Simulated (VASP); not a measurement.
Input of a VASP 6.6.1 run:

Contents of POSCAR:

```
NbSi
1.0
    3.1564400000      0.0000000000      0.0000000000
    0.0000000000      3.1564400000      0.0000000000
    0.0000000000      0.0000000000      3.1564400000
Nb Si
1 1
Direct
    0.0000000000      0.0000000000      0.0000000000
    0.5000000000      0.5000000000      0.5000000000
```

File INCAR.step1:

```
PREC = Accurate
ENCUT = 440
EDIFF = 1E-5
ISMEAR = -1
SIGMA = 0.05
LREAL = F
LASPH = T
NELM = 120
ALGO = Normal
ISIF = 2
LWAVE = T
LCHARG = F
NBANDS = 16
GGA = PE
GGA_COMPAT = F
```

File INCAR.step2:

```
PREC = Accurate
ENCUT = 440
EDIFF = 1E-6
ISMEAR = -1
SIGMA = 0.05
LREAL = F
LASPH = T
NELM = 120
ALGO = Normal
ISIF = 2
LWAVE = F
LCHARG = F
METAGGA = R2SCAN
LHFCALC = T
AEXX = 0.25
LMIXTAU = T
PRECFOCK = Normal
NBANDS = 16
ISTART = 1
GGA_COMPAT = F
```

KPOINTS

```
regular mesh
0
Gamma
  4 4 4
```

Potentials or basis: VASP PAW PBE potentials, release 64 (Nb_sv, Si).

Launch:

```bash
$ cat potpaw_PBE.64/Nb_sv/POTCAR potpaw_PBE.64/Si/POTCAR > POTCAR
$ cp INCAR.step1 INCAR
$ mpirun -np 1 vasp_std > vasp.out
$ cp INCAR.step2 INCAR
$ mpirun -np 1 vasp_std > vasp.out
```

(1) Predict the pressure.

(2) Predict the band gap on the k mesh.

## Answers

(1) -3.1 GPa.

(2) zero (an odd number of electrons rules out a gap without spin polarisation).

Caveat: the k points lie up to 0.50 Å⁻¹ apart, too coarse for converged energies and pressures of a metal; the PAW data sets were made with another functional, which shifts forces and pressure a little; an odd number of electrons without spin polarisation forces a metal; a magnetic or distorted state may lie lower.

Cost: the r2SCAN0 single point behind this (2 atoms in its input) took 10 min on one MPI rank of Intel Xeon 8259CL. The host was shared with other jobs.
